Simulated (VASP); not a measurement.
Here is a VASP 6.6.1 calculation.

Contents of INCAR:

```
PREC = Accurate ; ENCUT = 520
EDIFF = 1E-6 ; ISMEAR = -1
SIGMA = 0.03 ; LREAL = F
LASPH = T ; NELM = 60
ALGO = Normal ; ISIF = 2
LWAVE = F ; LCHARG = F
GGA = CA ; NBANDS = 19
```

File KPOINTS:

```
Automatic mesh
0
Gamma
  12 12 7
```

The input POSCAR:

```
Cr
1.0
    2.7140000000      0.0000000000      0.0000000000
   -1.3570000000      2.3503929459      0.0000000000
    0.0000000000      0.0000000000      4.4100000000
Cr
2
Direct
    0.3333333333      0.6666666667      0.2500000000
    0.6666666667      0.3333333333      0.7500000000
```

Potentials or basis: VASP PAW LDA potentials, release 64 (Cr_pv).

Run with:

```bash
$ cat potpaw_LDA.64/Cr_pv/POTCAR > POTCAR
$ mpirun -np 1 vasp_std > vasp.out
```

Question: What does it give for the pressure?

Answer: -39.1 GPa.

Question: What does it give for the band gap on the k mesh?

Answer: Zero (bands 12 and 13 overlap by 0.91 eV).

Stress tensor (GPa, compression positive):
```
-41.77   0.00   0.00
  0.00 -41.77   0.00
  0.00   0.00 -33.90
```

Caveat: the cell stands under tension; the run has no spin polarisation. Spin polarisation is off, so any magnetic state and its effect on volume and gap are missing.

Time and hardware: the LDA single point behind this (2 atoms in its input) took 31 s of wall time on one MPI rank of Intel Xeon Platinum 8375C (Ice Lake). The host was shared with other jobs, which can slow a run.
